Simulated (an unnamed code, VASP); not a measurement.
## Two plane-wave programs on W

```xyz
4
Lattice="2.8097 0.0000 0.0000 0.0000 4.8639 0.0000 0.0000 0.0000 4.9237" Properties=species:S:1:pos:R:3 pbc="T T T"
W     2.2285    4.5567    3.6928
W     0.5811    2.1247    3.6928
W     0.5811    0.3072    1.2309
W     2.2285    2.7391    1.2309
```

Alike in both runs: task relaxation of cell and atoms; functional PBE; k mesh 7 × 5 × 5; occupations fermi-dirac, width 0.05 eV; no spin polarisation.

```csv
,VASP,unnamed code
version,VASP 6.6.1,unnamed code
potentials or method,"VASP PAW PBE potentials, release 64 (W_sv)",unnamed-code PAW
plane-wave cutoff (eV),600,420
valence electrons in the cell,56,56
```

|  | VASP | unnamed code | unnamed code less VASP |
| --- | --- | --- | --- |
| gap on the k mesh at the Fermi level, each at its own relaxed structure (eV) | none | none | - |
| relaxed volume (Å³/atom) | 16.62 | 16.59 | -0.034 |
| relaxed length of the cell vector where the two differ most in proportion (Å) | 2.645 | 2.641 | -0.0032 |

A gap of «none» marks a metal or a gap that the smearing closes.

Neither program's run includes spin-orbit coupling. Noted on the unnamed code's run: the plane-wave basis is chosen anew once the cell has moved, so the energies of steps on either side of that aren't comparable.

How long it took:

- unnamed code: 35 s of wall time on 2 threads of an Arm Neoverse V1, started by `dft run input.yaml --threads 2 --pin off --max-ram 5632MiB --backend cpu --events-out ev --progress --plain --runs-dir out`.

Each time is that of a single run on a host shared with other jobs, which can slow it. The unnamed code's time covers its whole relaxation, of 15 steps. The unnamed code was a development build.
